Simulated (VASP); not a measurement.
Write the native input for VASP 6.6.1 that does the following.

```yaml
Task: single point
Functional: PBE
Potentials_or_basis: VASP PAW PBE potentials, release 64 (Nd, Nb_sv)
Cutoff: 690 eV
k_mesh: 6 × 6 × 6
Occupations: gaussian, width 0.1 eV
Spin: no spin polarisation
Dipole_correction: no
Second_try: not_converged
Further_INCAR_settings: ALGO = All; EDIFF = 1e-06; NBANDS = 20
```

The structure of NdNb lies in POSCAR:

```
NdNb
1.0
    0.0000000000      2.9074116000      2.9074116000
    2.9074116000      0.0000000000      2.9074116000
    2.9074116000      2.9074116000      0.0000000000
Nd Nb
1 1
Direct
    0.0000000000      0.0000000000      0.0000000000
    0.5000000000      0.5000000000      0.5000000000
```

The cell was generated, and may not be a known phase.

The input as run:

INCAR

```
SYSTEM = NdNb
PREC     = Accurate       ! precision mode
ENCUT    = 690            ! plane-wave cutoff, eV
EDIFF    = 1E-6           ! SCF threshold, eV
ISMEAR   = 0              ! smearing method
SIGMA    = 0.1            ! smearing width, eV
LREAL    = .False.        ! projectors in reciprocal space
LASPH    = .True.         ! aspherical terms in the spheres
NELM     = 300            ! most SCF steps
ALGO     = All            ! electronic algorithm
ISIF     = 2              ! what is computed and relaxed
LWAVE    = .False.        ! write WAVECAR
LCHARG   = .True.         ! write CHGCAR
GGA      = PE             ! functional
LVHAR    = .True.       
NBANDS   = 20             ! bands
GGA_COMPAT= .False.      
LMAXMIX  = 6              ! l up to which the mixer works
ISEARCH  = 1            
KPAR     = 4
```

KPOINTS

```
Automatic mesh
0
Gamma
  6 6 6
  0 0 0
```

Potentials or basis: VASP PAW PBE potentials, release 64 (Nd, Nb_sv).

Command:

```bash
$ cat potpaw_PBE.64/Nd/POTCAR potpaw_PBE.64/Nb_sv/POTCAR > POTCAR
$ mpirun -np 4 vasp_std > vasp.out
```

It gave:

```
Pressure               : -6.6 GPa
Band gap on the k mesh : zero (an odd number of electrons rules out a gap without spin polarisation)
```

Caveat: the cell stands under tension; spin-orbit coupling is left out, which moves the levels of the heavy elements; semilocal functionals describe open f shells poorly, which spoils levels, moments and volumes.

Run time: 3 min on 4 MPI ranks on Intel(R) Xeon(R) Platinum 8259CL CPU @ 2.50GHz (Skylake/Cascade Lake), on a shared host, peak memory 0.23 GiB a rank.
